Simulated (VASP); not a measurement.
Hf2ZrC3: single point with PBE

The system is Hf2ZrC3.

```xyz
6
Lattice="3.2514 0.0000 0.0000 0.0000 3.2514 0.0000 0.0000 0.0000 8.9207" Properties=species:S:1:pos:R:3 pbc="T T T"
Zr    1.6257    1.6257    1.5339
Hf    0.0000    0.0000    8.1790
Hf    1.6257    1.6257    5.9228
C     0.0000    0.0000    5.8289
C     0.0000    0.0000    1.5871
C     1.6257    1.6257    8.1707
```

The cell was generated, and may not be a known phase.

```yaml
Program: VASP 6.6.1
Task: single point
Functional: PBE
Potentials_or_basis: VASP PAW PBE potentials, release 64 (Zr_sv, Hf_pv, C)
Cutoff: 600 eV
k_mesh: 5 × 5 × 2
Occupations: gaussian, width 0.2 eV
Spin: no spin polarisation
```

```yaml
Pressure: 0.4 GPa
Largest_force: 0.106 eV/Å
Band_gap_on_the_k_mesh: zero (bands 22 and 23 overlap by 0.55 eV)
```

Forces on the atoms (eV/Å):
```
Zr   0.000  0.000 -0.062
Hf   0.000  0.000 -0.041
Hf   0.000  0.000  0.102
C    0.000  0.000  0.106
C    0.000  0.000 -0.058
C    0.000  0.000 -0.047
```

Stress tensor (GPa, compression positive):
```
0.43 0.00 0.00
0.00 0.43 0.00
0.00 0.00 0.29
```

Levels at points of the mesh, in eV from the Fermi level:
```tsv
k point	band 19	band 20	band 21	band 22	band 23	band 24	band 25	band 26
(0.00, 0.00, 0.00)	-0.16	-0.16	0.36	0.36	0.88	0.97	1.03	1.03
(0.00, 0.00, 0.50)	-0.15	-0.15	0.35	0.35	0.91	1.07	1.07	2.32
```

Run time: 87 s on 1 thread of Intel Xeon 8481C, with other jobs on the host, peak memory 0.24 GiB.

Caveat: the k points lie up to 0.39 Å⁻¹ apart, too coarse for converged energies and pressures of a metal; spin-orbit coupling is left out, which moves the levels of the heavy elements.
